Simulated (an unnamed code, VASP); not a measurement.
One calculation of AgBr, two programs

```
Ag Br
1.0
     0.00000    2.83136    2.83136
     2.83136    0.00000    2.83136
     2.83136    2.83136    0.00000
Ag Br
1 1
Cartesian
  0.0000 0.0000 0.0000
  2.8314 2.8314 2.8314
```

Change from the starting cell: volume scaled by 0.96.

Alike in both runs: task single point; functional PBEsol; k mesh 8 × 8 × 8; occupations fermi-dirac, width 0.05 eV; no spin polarisation.

|  | VASP | unnamed code |
| --- | --- | --- |
| version | VASP 6.6.1 | unnamed code |
| potentials or method | VASP PAW PBE potentials, release 64 (Ag, Br), cutoff 500 eV | all-electron LAPW, scalar-relativistic |

|  | VASP | unnamed code | unnamed code less VASP |
| --- | --- | --- | --- |
| gap on the k mesh at the Fermi level (eV) | 0.50 | 0.50 | +0.001 |
| least direct gap on the mesh (eV) | 2.60 | 2.60 | +0.002 |
| pressure (GPa) | 0.3 | 0.3 | +0.03 |

VASP's potentials were made for PBE, not for PBEsol. The unnamed code ran all-electron here, and VASP with PAW potentials.

Time and hardware:

- unnamed code: 9 s of wall time on 1 thread of an Arm Neoverse V1, started by `dft run input.yaml --threads 1 --pin off --max-ram 3072MiB --backend cpu --events-out ev --progress --plain --runs-dir out`.

Each run was timed once on a host shared with other jobs, which can slow it. A time includes anything else that the run computed. The unnamed code was a development build. These times show the scale of the cost.
